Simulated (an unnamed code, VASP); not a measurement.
# One calculation of Be3Cd2O3, two programs

```
Be Cd O
1.0
     3.68314    2.12646    2.37542
    -3.68314    2.12646    2.37542
     0.00000   -4.25293    2.37542
Be Cd O
3 2 3
Direct
  0.50000 0.50000 0.00000
  0.00000 0.50000 0.50000
  0.50000 0.00000 0.50000
  0.21525 0.21525 0.21525
  0.78475 0.78475 0.78475
  0.00000 0.00000 0.50000
  0.50000 0.00000 0.00000
  0.00000 0.50000 0.00000
```

Alike in both runs: functional PBE; k mesh 4 × 4 × 4; occupations gaussian, width 0.2 eV; no spin polarisation.

The unnamed code relaxed the structure, and its values are those at the end. VASP's run is a single point on that final structure, the one shown.

|  | VASP | unnamed code |
| --- | --- | --- |
| version | VASP 6.6.1 | unnamed code |
| potentials or method | VASP PAW PBE potentials, release 64 (Be, Cd_sv_GW, O) | scalar-relativistic, plane waves, PAW |
| plane-wave cutoff (eV) | 700 | 420 |
| valence electrons in the cell | 64 | 64 |

VASP gave:

- gap on the k mesh at the Fermi level (eV): none
- pressure (GPa): 0.0

**Question.** Which values does the unnamed code return?

**Answer.** gap on the k mesh at the Fermi level (eV): none; pressure (GPa): 0.1.

A gap of «none» marks a metal or a gap that the smearing closes. With one functional, cell and mesh, what is left measures potentials, basis and numerics.

Run times:

- unnamed code: 46 s of wall time on 1 thread of an Intel Xeon at 2.7 GHz, started by `dft run input.yaml --threads 1 --pin off --max-ram 2560MiB --backend cpu --events-out ev --progress --plain --runs-dir out`.

Each time is that of a single run on a shared host, so it is rough. The unnamed code's time covers its whole relaxation, of 11 steps. The unnamed code was a development build.
